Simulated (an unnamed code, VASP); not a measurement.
# One calculation of Sb, two programs

```xyz
1
Lattice="0.0000 2.3734 2.3734 2.3734 0.0000 2.3734 2.3734 2.3734 0.0000" Properties=species:S:1:pos:R:3 pbc="T T T"
Sb    0.0000    0.0000    0.0000
```

Alike in both runs: task single point; functional LDA; k mesh 13 × 13 × 13; occupations fermi-dirac, width 0.1 eV; no spin polarisation.

|  | VASP | unnamed code |
| --- | --- | --- |
| version | VASP 6.6.1 | unnamed code |
| potentials or method | VASP PAW LDA potentials, release 64 (Sb), cutoff 520 eV | plane waves (420 eV) with PAW, scalar-relativistic |
| valence electrons in the cell | 5 | 15 |

```csv
,VASP,unnamed code,unnamed code less VASP
pressure (GPa),-2.4,-2.4,-0.06
```

LDA's correlation is that of Perdew and Zunger in VASP and of Perdew and Wang (1992) in the unnamed code. VASP's potentials hold 5 valence electrons a cell and the unnamed code's 15, so a difference there can come from the potentials and not from the codes.

Spin-orbit coupling is off throughout.
